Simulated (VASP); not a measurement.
# Ga3Se (P4/mmm) in VASP: a series of runs, part 2 of 2

VASP 6.6.1.

### Step 3. Single point, PBE+D3(BJ)

Input file INCAR:

```
PREC = Accurate ; ENCUT = 520
EDIFF = 1E-6 ; ISMEAR = 0
SIGMA = 0.15 ; LREAL = False
LASPH = True ; NELM = 60
ALGO = Normal ; ISIF = 2
LWAVE = False ; LCHARG = False
GGA = PE ; IVDW = 12
NBANDS = 30
```

Input file KPOINTS:

```
Automatic mesh
0
Gamma
  12 12 12
```

Input file POSCAR:

```
Ga3Se
1.0
    3.8520928014      0.0000000000      0.0000000000
    0.0000000000      3.8520928014      0.0000000000
    0.0000000000      0.0000000000      5.4468592212
Ga Se
3 1
Direct
    0.0000000000      0.5000000000      0.5000000000
    0.5000000000      0.0000000000      0.5000000000
    0.5000000000      0.5000000000      0.0000000000
    0.0000000000      0.0000000000      0.0000000000
```

Potentials or basis: VASP PAW PBE potentials, release 64 (Ga_d, Se).

The run is started by

```console
cat potpaw_PBE.64/Ga_d/POTCAR potpaw_PBE.64/Se/POTCAR > POTCAR
mpirun -np 1 vasp_std > vasp.out
```

OUTCAR:

```text
PREC = Accurate
   ENCUT = 520
   EDIFF = 1E-6
   ISMEAR = 0
   LREAL = False
   LASPH = True
   NELM = 60
   ISIF = 2
   GGA = PE
   IVDW = 12
 IVDW          = 12

 ion  position               nearest neighbor table
   1  0.000  0.500  0.500-   2 2.72   2 2.72   2 2.72   2 2.72
   2  0.500  0.000  0.500-   1 2.72   1 2.72   1 2.72   1 2.72
   3  0.500  0.500  0.000-   4 2.72   4 2.72   4 2.72   4 2.72
   4  0.000  0.000  0.000-   3 2.72   3 2.72   3 2.72   3 2.72

  LATTYP: Found a simple tetragonal cell.
[... 994 lines left out ...]

  FORCE on cell =-STRESS in cart. coord.  units (eV):
  Direction    XX          YY          ZZ          XY          YZ          ZX
  --------------------------------------------------------------------------------------
  -------------------------------------------------------------------------------------
  Total       0.35777     0.35777    -0.81035     0.00000    -0.00000     0.00000
  in kB       7.09220     7.09220   -16.06353     0.00000    -0.00000     0.00000
  external pressure =       -0.63 kB  Pullay stress =        0.00 kB

 VOLUME and BASIS-vectors are now :
 -----------------------------------------------------------------------------
  energy-cutoff  :      520.00
  volume of cell :       80.82
      direct lattice vectors                 reciprocal lattice vectors
     3.852092801  0.000000000  0.000000000     0.259599146  0.000000000  0.000000000
     0.000000000  3.852092801  0.000000000     0.000000000  0.259599146  0.000000000
     0.000000000  0.000000000  5.446859221     0.000000000  0.000000000  0.183592041

 POSITION                                       TOTAL-FORCE (eV/Angst)
 -----------------------------------------------------------------------------------
      0.00000      1.92605      2.72343         0.000000      0.000000      0.000000
      1.92605      0.00000      2.72343         0.000000      0.000000      0.000000
      1.92605      1.92605      0.00000         0.000000      0.000000      0.000000
      0.00000      0.00000      0.00000         0.000000      0.000000      0.000000
 -----------------------------------------------------------------------------------
    total drift:                                0.000000      0.000000     -0.000000

  FREE ENERGIE OF THE ION-ELECTRON SYSTEM (eV)
  ---------------------------------------------------
  free  energy   TOTEN  =       -13.4718173469 eV

  energy  without entropy=      -13.4455853793  energy(sigma->0) =      -13.45870136
```

OSZICAR:

```text
N       E                     dE             d eps       ncg     rms          rms(c)
DAV:   1     0.317020806745E+03    0.31702E+03   -0.21735E+04 12102   0.253E+03
DAV:   2     0.280718704158E+02   -0.28895E+03   -0.27992E+03 12072   0.527E+02
DAV:   3    -0.107800984951E+02   -0.38852E+02   -0.37651E+02 13646   0.141E+02
DAV:   4    -0.122921544829E+02   -0.15121E+01   -0.15003E+01 14014   0.290E+01
DAV:   5    -0.123258382304E+02   -0.33684E-01   -0.33653E-01 13472   0.436E+00    0.374E+00
DAV:   6    -0.122185987339E+02    0.10724E+00   -0.24036E-01 15744   0.741E+00    0.223E+00
DAV:   7    -0.122030121849E+02    0.15587E-01   -0.61984E-02 16152   0.361E+00    0.692E-01
DAV:   8    -0.122019626885E+02    0.10495E-02   -0.12797E-02 13886   0.269E+00    0.151E-01
DAV:   9    -0.122020535897E+02   -0.90901E-04   -0.38638E-03 13778   0.774E-01    0.401E-02
DAV:  10    -0.122020960907E+02   -0.42501E-04   -0.34660E-04 13588   0.324E-01    0.288E-02
DAV:  11    -0.122021113712E+02   -0.15281E-04   -0.96448E-05 14342   0.377E-01    0.112E-02
DAV:  12    -0.122021102075E+02    0.11637E-05   -0.24040E-05 14614   0.185E-01    0.274E-03
DAV:  13    -0.122021113433E+02   -0.11358E-05   -0.13391E-05 15256   0.687E-02    0.293E-03
DAV:  14    -0.122021116131E+02   -0.26980E-06   -0.38892E-06 10388   0.299E-02
   1 F= -.13471817E+02 E0= -.13458701E+02  d E =-.262320E-01
```

stdout:

```text
POSCAR found type information on POSCAR GaSe
 POSCAR found :  2 types and       4 ions
 scaLAPACK will be used
 LDA part: xc-table for (Slater+PW92), standard interpolation
 POSCAR, INCAR and KPOINTS ok, starting setup
 FFT: planning ... GRIDC
 FFT: planning ... GRID_SOFT
 FFT: planning ... GRID
 WAVECAR not read
 entering main loop
```

Run time: 2.9 min. Hardware: 1 thread of Intel Xeon 6975P-C (Granite Rapids), shared host; peak memory 0.48 GiB.

Results:

```yaml
Free_energy: -13.4718 eV
Pressure: -0.1 GPa
Band_gap_on_the_k_mesh: zero (an odd number of electrons rules out a gap without spin polarisation)
Dispersion_energy_per_atom: -0.317 eV
```

Stress tensor (GPa, compression positive):
```
 0.71  0.00  0.00
 0.00  0.71  0.00
 0.00  0.00 -1.61
```

### Step 4. Single point, PBE+D3(BJ)

Edit INCAR of step 3 so:

```diff
@@ -3,3 +3,3 @@
 SIGMA = 0.15 ; LREAL = False
-LASPH = True ; NELM = 60
+LASPH = True ; NELM = 80
 ALGO = Normal ; ISIF = 2
```

KPOINTS is that of step 3.

Input file POSCAR:

```
Ga3Se
1.0
    4.5642935616      0.0000000000      0.0000000000
    0.0000000000      4.5642935616      0.0000000000
    0.0000000000      0.0000000000      3.8796495274
Ga Se
3 1
Direct
    0.0000000000      0.5000000000      0.5000000000
    0.5000000000      0.0000000000      0.5000000000
    0.5000000000      0.5000000000      0.0000000000
    0.0000000000      0.0000000000      0.0000000000
```

The run is started by

```console
cat potpaw_PBE.64/Ga_d/POTCAR potpaw_PBE.64/Se/POTCAR > POTCAR
mpirun -np 1 vasp_std > vasp.out
```

It took 2 min on 1 thread of Intel Xeon 6975P-C (Granite Rapids), shared host; peak memory 0.49 GiB.

Results (log left out):

```
Free energy                : -13.6320 eV
Pressure                   : -0.5 GPa
Band gap on the k mesh     : zero (an odd number of electrons rules out a gap without spin polarisation)
Dispersion energy per atom : -0.316 eV
```

Stress tensor (GPa, compression positive):
```
-0.74  0.00  0.00
 0.00 -0.74  0.00
 0.00  0.00  0.06
```

Levels at points of the mesh, in eV from the Fermi level:
```csv
k point,band 18,band 19,band 20,band 21,band 22,band 23,band 24,band 25,band 26,band 27
"(0.00, 0.00, 0.00)",-4.40,-4.40,-3.61,-2.86,-1.49,1.19,1.19,2.36,5.22,5.27
"(0.50, 0.00, 0.00)",-5.24,-3.51,-2.54,-2.15,-1.11,0.17,0.97,1.84,4.06,4.50
"(0.50, 0.50, 0.00)",-7.46,-6.99,-1.65,0.39,0.48,0.48,2.77,2.77,3.04,3.44
"(0.00, 0.00, 0.50)",-5.38,-2.91,-2.91,-2.33,-1.49,-0.34,-0.34,0.47,3.66,3.66
"(0.50, 0.00, 0.50)",-6.75,-6.30,-2.39,-1.25,-1.15,-0.95,0.88,1.37,1.46,1.69
"(0.50, 0.50, 0.50)",-5.06,-5.06,-4.97,-4.97,-4.96,-3.66,3.48,3.48,5.62,7.75
```

### Step 5. Overview

| cell | gap on the mesh (eV) | pressure (GPa) |
| --- | --- | --- |
| a = 4.853, b = 4.853, c = 3.431 Å, 4 atoms | none | -1.9 |
| a = 3.852, b = 3.852, c = 5.447 Å, 4 atoms | none | -0.1 |
| a = 4.564, b = 4.564, c = 3.880 Å, 4 atoms | none | -0.5 |

Alike in all rows: task single point; level PBE+D3(BJ); potentials or basis VASP PAW PBE potentials, release 64 (Ga_d, Se); no spin polarisation; k mesh 12 × 12 × 12; cutoff (eV) 520; smearing gaussian 0.15 eV.

Total energies depend on the potentials used, so only differences within one code and one set of settings carry meaning.
